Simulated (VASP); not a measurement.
MoSe, 2 atoms in the cell. It takes space group P3m1 (No. 156, trigonal). Conventional cell: a = 3.471 Å, b = 3.471 Å, c = 4.373 Å, α = 90.00°, β = 90.00°, γ = 120.00°. Within 2.7 Å of Mo (site symmetry 3m) lie 3 Se at 2.04 Å. Within 2.7 Å of Se (site symmetry 3m) lie 3 Mo at 2.04 Å. 

```yaml
Program: VASP 6.6.1
Task: relaxation of cell and atoms
Functional: PBEsol
Dispersion: D4
Potentials_or_basis: VASP PAW PBE potentials, release 64 (Mo_sv, Se)
Cutoff: 500 eV
k_mesh: 9 × 9 × 6
Occupations: fermi-dirac, width 0.05 eV
Spin: no spin polarisation
Dipole_correction: no
Second_try: not_converged
Further_INCAR_settings: ALGO = All; EDIFF = 1e-07; IBRION = 2; EDIFFG = -0.01; NSW = 60; ISIF = 3
```

Potentials or basis: VASP PAW PBE potentials, release 64 (Mo_sv, Se).

Launch:

```bash
$ cat potpaw_PBE.64/Mo_sv/POTCAR potpaw_PBE.64/Se/POTCAR > POTCAR
$ mpirun -np 4 vasp_std > vasp.out
```

Hardware: 4 MPI ranks on AMD EPYC 7R43 64-Core Processor (Zen 3), on a shared host.

How long does it take, and how much memory?

Wall time 20 min on 4 MPI ranks on AMD EPYC 7R43 64-Core Processor (Zen 3), on a shared host, peak memory 0.2 GiB a rank. Counts: scf iterations 895, k points 62, ion steps 57.
